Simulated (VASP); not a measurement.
# Ti8H (Fm-3m) in VASP: notebook

The runs below take Ti8H through relaxation of cell and atoms, with PBE.

All numbers are computed with VASP 6.6.1; they aren't measurements. Logs are shortened: lines on timing, memory, paths and dates and some standing lists are left out, and cuts for length are marked.

### Step 1. The cell of the first run

The structure is cubic, space group Fm-3m (No. 225). Conventional cell: a = 8.225 Å, b = 8.225 Å, c = 8.225 Å, α = 90.00°, β = 90.00°, γ = 90.00°. Ti (site symmetry -43m) has 12 Ti at 2.91 Å and 4 H at 3.56 Å within 3.8 Å. Ti (site symmetry 4mm) has 1 H at 2.06 Å within 2.7 Å. Within 2.7 Å of H (site symmetry m-3m) lie 6 Ti at 2.06 Å.

### Step 2. Relaxation of cell and atoms, PBE

INCAR

```
PREC = Accurate ; ENCUT = 600
EDIFF = 1E-6 ; ISMEAR = 0
SIGMA = 0.1 ; LREAL = F
LASPH = T ; NELM = 80
ALGO = Normal ; ISIF = 3
LWAVE = F ; LCHARG = F
GGA = PE ; IBRION = 2
NSW = 90 ; EDIFFG = -0.0325
```

KPOINTS

```
Automatic mesh
0
Gamma
  4 4 4
```

POSCAR

```
Ti8H
1.0
    0.0000000000      4.1126771090      4.1126771090
    4.1126771090      0.0000000000      4.1126771090
    4.1126771090      4.1126771090      0.0000000000
Ti H
8 1
Direct
    0.0000000000      0.0000000000      0.0000000000
    0.0000000000      0.0000000000      0.5000000000
    0.0000000000      0.5000000000      0.0000000000
    0.0000000000      0.5000000000      0.5000000000
    0.5000000000      0.0000000000      0.0000000000
    0.5000000000      0.0000000000      0.5000000000
    0.5000000000      0.5000000000      0.0000000000
    0.5000000000      0.5000000000      0.5000000000
    0.2500000000      0.2500000000      0.2500000000
```

Potentials or basis: VASP PAW PBE potentials, release 64 (Ti_sv, H).

Started as:

```console
$ cat potpaw_PBE.64/Ti_sv/POTCAR potpaw_PBE.64/H/POTCAR > POTCAR
$ mpirun -np 1 vasp_std > vasp.out
```

OUTCAR:

```text
PREC = Accurate
   ENCUT = 600
   EDIFF = 1E-6
   ISMEAR = 0
   LREAL = F
   LASPH = T
   NELM = 80
   ISIF = 3
   GGA = PE
   IBRION = 2
   NSW = 90
   EDIFFG = -0.0325

 ion  position               nearest neighbor table
   1  0.000  0.000  0.000-   2 2.91   3 2.91   5 2.91   2 2.91   4 2.91   6 2.91   3 2.91   4 2.91
                             7 2.91   5 2.91   6 2.91   7 2.91
   2  0.000  0.000  0.500-   1 2.91   4 2.91   6 2.91   1 2.91   3 2.91   5 2.91   3 2.91   4 2.91
                             8 2.91   5 2.91   6 2.91   8 2.91
   3  0.000  0.500  0.000-   1 2.91   4 2.91   7 2.91   2 2.91   4 2.91   8 2.91   1 2.91   2 2.91
                             5 2.91   5 2.91   7 2.91   8 2.91
   4  0.000  0.500  0.500-   2 2.91   3 2.91   8 2.91   1 2.91   3 2.91   7 2.91   1 2.91   2 2.91
                             6 2.91   6 2.91   7 2.91   8 2.91
   5  0.500  0.000  0.000-   1 2.91   6 2.91   7 2.91   2 2.91   6 2.91   8 2.91   3 2.91   7 2.91
                             8 2.91   1 2.91   2 2.91   3 2.91
   6  0.500  0.000  0.500-   2 2.91   5 2.91   8 2.91   1 2.91   5 2.91   7 2.91   4 2.91   7 2.91
                             8 2.91   1 2.91   2 2.91   4 2.91
   7  0.500  0.500  0.000-   3 2.91   5 2.91   8 2.91   4 2.91   6 2.91   8 2.91   1 2.91   5 2.91
                             6 2.91   1 2.91   3 2.91   4 2.91
   8  0.500  0.500  0.500-   4 2.91   6 2.91   7 2.91   3 2.91   5 2.91   7 2.91   2 2.91   5 2.91
                             6 2.91   2 2.91   3 2.91   4 2.91
   9  0.250  0.250  0.250-

  LATTYP: Found a face centered cubic cell.
 ALAT       =     8.2253542180

  Lattice vectors:

 A1 = (   0.0000000000,   4.1126771090,   4.1126771090)
 A2 = (   4.1126771090,   0.0000000000,   4.1126771090)
 A3 = (   4.1126771090,   4.1126771090,   0.0000000000)

Analysis of symmetry for initial positions (statically):
=====================================================================
 Subroutine PRICEL returns:
 Original cell was already a primitive cell.

 Routine SETGRP: Setting up the symmetry group for a
 face centered cubic supercell.

 Subroutine GETGRP returns: Found 48 space group operations
 (whereof 24 operations were pure point group operations)
 out of a pool of 48 trial point group operations.

The static configuration has the point symmetry T_d .
 The point group associated with its full space group is O_h .

Analysis of symmetry for dynamics (positions and initial velocities):
=====================================================================
 Subroutine PRICEL returns:
 Original cell was already a primitive cell.

 Routine SETGRP: Setting up the symmetry group for a
 face centered cubic supercell.

 Subroutine GETGRP returns: Found 48 space group operations
 (whereof 24 operations were pure point group operations)
 out of a pool of 48 trial point group operations.

The dynamic configuration has the point symmetry T_d .
[... 93 lines left out ...]
   LSORBIT =      F    spin-orbit coupling
   LASPH  =      T    aspherical Exc in radial PAW
   ENCUT  =  600.0 eV  44.10 Ry    6.64 a.u.  11.62 11.62 11.62*2*pi/ulx,y,z
   NELM   =     80;   NELMIN=  2; NELMDL= -5     # of ELM steps
   EDIFF  = 0.1E-05   stopping-criterion for ELM
   LREAL  =      F    real-space projection
   EDIFFG = -.3E-01   stopping-criterion for IOM
   NSW    =     90    number of steps for IOM
   IBRION =      2    ionic relax: 0-MD 1-quasi-New 2-CG
   NFREE  =      1    steps in history (QN), initial steepest desc. (CG)
   ISIF   =      3    stress and relaxation
   ISYM   =      2    0-nonsym 1-usesym 2-fastsym
   POTIM  = 0.5000    time-step for ionic-motion
   TEBEG  =    0.0;   TEEND  =   0.0 temperature during run
   PSTRESS=    0.0 pullay stress
   NELECT =      97.0000    total number of electrons
   NUPDOWN=      -1.0000    fix difference up-down
   EMIN   =  10.00;   EMAX   =-10.00  energy-range for DOS
   EFERMI =   0.00;   METHOD = LEGACY
   ISMEAR =     0;   SIGMA  =   0.10  broadening in eV -4-tet -1-fermi 0-gaus
   EFERMI_NEDOS =   21; number of points for ismear=-14 and -15
   IALGO  =     38    algorithm
   IMIX   =      4    mixing-type and parameters
     AMIX     =   0.40;   BMIX     =  1.00
     AMIX_MAG =   1.60;   BMIX_MAG =  1.00
  volume/ion in A,a.u.               =      15.46       104.32
  Fermi-wavevector in a.u.,A,eV,Ry     =   1.451657  2.743235 28.671682  2.107309
  Thomas-Fermi vector in A             =   2.569129
   LORBIT       =      0    0 simple, 1 ext, 2 COOP (PROOUT), +10 PAW based schemes
   GGA     = PE    functional components
   LHFCALC =     F    Hartree Fock is set to
   AEXX    =    0.0000 exact exchange contribution
   IVDW    =     0    specifies the selected vdW correction
   LEPSILON=     F    determine dielectric tensor
   LRPA    =     F    only Hartree local field effects (RPA)
 conjugate gradient relaxation of ions
 non-spin polarized calculation
 Gauss-broadening in eV      SIGMA  =   0.10
  energy-cutoff  :      600.00
  volume of cell :      139.12
 maximum number of plane-waves:      4660
 NGX is ok and might be reduce to    48

--------------------------------------- Ionic step        1  -------------------------------------------

 number of electron      97.0000017 magnetization

 Free energy of the ion-electron system (eV)
  ---------------------------------------------------
  ext. energy  EPLUGINS =         0.00000000
  ---------------------------------------------------
  free energy    TOTEN  =       -66.23090759 eV

  energy without entropy =      -66.13067832  energy(sigma->0) =      -66.18079296

------------------------ aborting loop because EDIFF is reached ----------------------------------------

  FORCE on cell =-STRESS in cart. coord.  units (eV):
  Direction    XX          YY          ZZ          XY          YZ          ZX
  --------------------------------------------------------------------------------------
  -------------------------------------------------------------------------------------
  Total        0.8203771      0.8203771      0.8203771      0.0000000      0.0000000      0.0000000
  in kB        9.4475734      9.4475734      9.4475734      0.0000000      0.0000000      0.0000000
  external PRESSURE =       9.4475734 kB  Pullay stress =       0.0000000 kB
[... 159 lines left out ...]
--------------------------------------- Ionic step        5  -------------------------------------------

 number of electron      97.0000013 magnetization

 Free energy of the ion-electron system (eV)
  ---------------------------------------------------
  ext. energy  EPLUGINS =         0.00000000
  ---------------------------------------------------
  free energy    TOTEN  =       -66.27578191 eV

  energy without entropy =      -66.18065507  energy(sigma->0) =      -66.22821849

 E-fermi :   8.2828     XC(G=0): -11.5413

 val. band max:        8.2663490008   @ k =   0.2500   0.0000   0.0000
 cond. band min:       8.2967509863   @ k =   0.5000   0.5000   0.0000
 fundamental gap:      0.0304019855
 Fermi energy:         8.2827692794

 k-point     1 :       0.0000    0.0000    0.0000
  band No.  band energies     occupation
      1     -48.4676      2.00000
      2     -48.3529      2.00000
      3     -48.3454      2.00000
      4     -48.3454      2.00000
      5     -48.3454      2.00000
      6     -48.3140      2.00000
[... 513 lines left out ...]
  FREE ENERGIE OF THE ION-ELECTRON SYSTEM (eV)
  ---------------------------------------------------
  free  energy   TOTEN  =       -66.2757819062 eV

  energy  without entropy=      -66.1806550712  energy(sigma->0) =      -66.22821849

 reached required accuracy - stopping structural energy minimisation
```

OSZICAR:

```text
N       E                     dE             d eps       ncg     rms          rms(c)
DAV:   1     0.145222932355E+04    0.14522E+04   -0.51930E+04   928   0.227E+03
DAV:   2     0.126168204395E+03   -0.13261E+04   -0.13036E+04   928   0.686E+02
DAV:   3    -0.466998778643E+02   -0.17287E+03   -0.16511E+03  1402   0.211E+02
[... 59 lines left out ...]
DAV:   6    -0.662755521778E+02   -0.29735E-03   -0.17566E-03  1226   0.238E-01    0.491E-02
DAV:   7    -0.662756586645E+02   -0.10649E-03   -0.17879E-04  1332   0.829E-02    0.361E-02
DAV:   8    -0.662757753799E+02   -0.11672E-03   -0.20067E-04  1318   0.786E-02    0.201E-02
DAV:   9    -0.662757800125E+02   -0.46326E-05   -0.76690E-05  1312   0.527E-02    0.555E-03
DAV:  10    -0.662757815484E+02   -0.15358E-05   -0.89115E-06  1148   0.193E-02    0.196E-03
DAV:  11    -0.662757819062E+02   -0.35781E-06   -0.10201E-06   572   0.736E-03
   5 F= -.66275782E+02 E0= -.66228218E+02  d E =-.185943E-01
```

CONTCAR:

```text
Ti8H
   1.00000000000000
    -0.0000000000000000    4.1229618377048984    4.1229618377048984
     4.1229618377048984    0.0000000000000000    4.1229618377048984
     4.1229618377048984    4.1229618377048984    0.0000000000000000
  Ti              H
     8     1
Direct
     0.0000000000000000    0.0000000000000000    0.0000000000000000
     0.9943288554136168    0.9943288554136168    0.5056711445863832
     0.9943288554136168    0.5056711445863832    0.9943288554136168
     0.9943288554136168    0.5056711445863832    0.5056711445863832
     0.5056711445863832    0.9943288554136168    0.9943288554136168
     0.5056711445863832    0.9943288554136168    0.5056711445863832
     0.5056711445863832    0.5056711445863832    0.9943288554136168
     0.5000000000000000    0.5000000000000000    0.5000000000000000
     0.2500000000000000    0.2500000000000000    0.2500000000000000

  0.00000000E+00  0.00000000E+00  0.00000000E+00
  0.00000000E+00  0.00000000E+00  0.00000000E+00
  0.00000000E+00  0.00000000E+00  0.00000000E+00
  0.00000000E+00  0.00000000E+00  0.00000000E+00
  0.00000000E+00  0.00000000E+00  0.00000000E+00
  0.00000000E+00  0.00000000E+00  0.00000000E+00
  0.00000000E+00  0.00000000E+00  0.00000000E+00
  0.00000000E+00  0.00000000E+00  0.00000000E+00
  0.00000000E+00  0.00000000E+00  0.00000000E+00
```

Wall time 17 min (1 thread of Intel Xeon 8259CL, shared host); peak memory 0.36 GiB.

Results:

| Property | Result |
| --- | --- |
| Free energy | -66.2758 eV |
| Relaxed volume | 15.57 Å³/atom |
| Relaxed cell | a = 5.831 Å, b = 5.831 Å, c = 5.831 Å, α = 60.00°, β = 60.00°, γ = 60.00° |
| Space group after relaxing (to 0.1 Å) | Fm-3m (No. 225) |
| Energy gained by relaxing | 5.0 meV/atom |
| Ionic steps | 5 |
| Pressure after relaxing | 0.0 GPa |
| Band gap on the k mesh | zero (an odd number of electrons rules out a gap without spin polarisation) |

The path:
```csv
step,energy change (eV),largest force (eV/Å),pressure (GPa),volume (Å³)
1,0.0000,0.3074,0.94,139.12
2,-0.0241,0.1980,-0.58,140.97
3,-0.0263,0.1539,-1.25,141.81
4,-0.0426,0.0547,-0.46,140.73
5,-0.0449,0.0018,0.01,140.17
```

Final structure:
```cif
data_structure
_symmetry_space_group_name_H-M 'P 1'
_symmetry_Int_Tables_number 1
_cell_length_a 5.8307
_cell_length_b 5.8307
_cell_length_c 5.8307
_cell_angle_alpha 60.000
_cell_angle_beta 60.000
_cell_angle_gamma 60.000
_cell_volume 140.17
loop_
_atom_site_label
_atom_site_type_symbol
_atom_site_fract_x
_atom_site_fract_y
_atom_site_fract_z
_atom_site_occupancy
Ti1 Ti 0.00000 0.00000 0.00000 1
Ti2 Ti 0.99433 0.99433 0.50567 1
Ti3 Ti 0.99433 0.50567 0.99433 1
Ti4 Ti 0.99433 0.50567 0.50567 1
Ti5 Ti 0.50567 0.99433 0.99433 1
Ti6 Ti 0.50567 0.99433 0.50567 1
Ti7 Ti 0.50567 0.50567 0.99433 1
Ti8 Ti 0.50000 0.50000 0.50000 1
H1 H 0.25000 0.25000 0.25000 1
```

Levels at points of the mesh, in eV from the Fermi level:
```tsv
k point	band 44	band 45	band 46	band 47	band 48	band 49	band 50	band 51
(0.00, 0.00, 0.00)	-1.08	0.53	0.53	0.53	0.57	0.57	0.57	0.72
(0.50, 0.00, 0.00)	-1.04	-1.03	-1.03	-0.16	0.13	0.20	0.21	0.21
(0.50, 0.50, 0.00)	-0.49	-0.49	-0.47	-0.47	-0.44	-0.34	-0.34	-0.26
```

### Step 3. Relaxation of cell and atoms, PBE

This run uses another cell than the first one, of 15.61 Å³/atom.

INCAR

```
SYSTEM = Ti8H
PREC     = Accurate       ! precision mode
ENCUT    = 600            ! plane-wave cutoff, eV
EDIFF    = 1E-7           ! SCF threshold, eV
ISMEAR   = 0              ! smearing method
SIGMA    = 0.1            ! smearing width, eV
LREAL    = .FALSE.        ! projectors in reciprocal space
LASPH    = .TRUE.         ! aspherical terms in the spheres
NELM     = 60             ! most SCF steps
ALGO     = Fast           ! electronic algorithm
ISIF     = 3              ! what is computed and relaxed
LWAVE    = .FALSE.        ! write WAVECAR
LCHARG   = .FALSE.        ! write CHGCAR
GGA      = PE             ! functional
IBRION   = 2              ! ionic algorithm
NSW      = 90             ! ionic steps
EDIFFG   = -0.025         ! ionic threshold
```

KPOINTS

```
regular mesh
0
G
  6 6 6
  0 0 0
```

POSCAR

```
Ti8H
1.0
    0.0000000000      4.1263577139      4.1263577139
    4.1263577139      0.0000000000      4.1263577139
    4.1263577139      4.1263577139      0.0000000000
Ti H
8 1
Direct
    0.0000000000      0.0000000000      0.0000000000
   -0.0056786068     -0.0056786068      0.5056786068
   -0.0056786068      0.5056786068     -0.0056786068
   -0.0056786068      0.5056786068      0.5056786068
    0.5056786068     -0.0056786068     -0.0056786068
    0.5056786068     -0.0056786068      0.5056786068
    0.5056786068      0.5056786068     -0.0056786068
    0.5000000000      0.5000000000      0.5000000000
    0.2500000000      0.2500000000      0.2500000000
```

Potentials or basis: VASP PAW PBE potentials, release 64 (Ti_sv, H).

Started as:

```console
$ cat potpaw_PBE.64/Ti_sv/POTCAR potpaw_PBE.64/H/POTCAR > POTCAR
$ mpirun -np 1 vasp_std > vasp.out
```

Run time: 82 min. Hardware: 1 thread of Intel Xeon 8259CL, shared host; peak memory 0.41 GiB.

The run converged. Its results:

```
Free energy                           : -66.3388 eV
Relaxed volume                        : 15.55 Å³/atom
Relaxed cell                          : a = 5.828 Å, b = 5.828 Å, c = 5.828 Å, α = 60.00°, β = 60.00°, γ = 60.00°
Space group after relaxing (to 0.1 Å) : Fm-3m (No. 225)
Energy gained by relaxing             : 0.2 meV/atom
Ionic steps                           : 4
Pressure after relaxing               : 0.1 GPa
Largest force after relaxing          : 0.023 eV/Å
Band gap on the k mesh                : zero (an odd number of electrons rules out a gap without spin polarisation)
```

Forces on the atoms (eV/Å):
```
Ti   0.000  0.000  0.000
Ti   0.000  0.000  0.023
Ti   0.000  0.023  0.000
Ti  -0.023  0.000  0.000
Ti   0.023  0.000  0.000
Ti   0.000 -0.023  0.000
Ti   0.000  0.000 -0.023
Ti   0.000  0.000  0.000
H    0.000  0.000  0.000
```

The path:
```tsv
step	energy change (eV)	largest force (eV/Å)	pressure (GPa)	volume (Å³)
1	0.0000	0.0668	-0.46	140.52
2	-0.0012	0.0410	0.33	139.62
3	-0.0013	0.0486	0.15	139.85
4	-0.0020	0.0227	0.07	139.94
```

Final structure:
```yaml
crystal:
  lattice:
    - [0.00000, 4.12070, 4.12070]
    - [4.12070, 0.00000, 4.12070]
    - [4.12070, 4.12070, 0.00000]
  atoms:
    - { symbol: Ti, position: [0.00000, 0.00000, 0.00000] }
    - { symbol: Ti, position: [0.99496, 0.99496, 0.50504] }
    - { symbol: Ti, position: [0.99496, 0.50504, 0.99496] }
    - { symbol: Ti, position: [0.99496, 0.50504, 0.50504] }
    - { symbol: Ti, position: [0.50504, 0.99496, 0.99496] }
    - { symbol: Ti, position: [0.50504, 0.99496, 0.50504] }
    - { symbol: Ti, position: [0.50504, 0.50504, 0.99496] }
    - { symbol: Ti, position: [0.50000, 0.50000, 0.50000] }
    - { symbol: H, position: [0.25000, 0.25000, 0.25000] }
```

Levels at points of the mesh, in eV from the Fermi level:
```csv
k point,band 44,band 45,band 46,band 47,band 48,band 49,band 50,band 51
"(0.00, 0.00, 0.00)",-1.03,0.55,0.55,0.55,0.59,0.59,0.59,0.74
"(0.50, 0.00, 0.00)",-1.03,-1.03,-1.03,-0.14,0.13,0.21,0.23,0.23
"(0.50, 0.50, 0.00)",-0.47,-0.47,-0.45,-0.45,-0.42,-0.34,-0.34,-0.27
```

The gap in the log of VASP goes by the Fermi energy; the results here count the filled bands.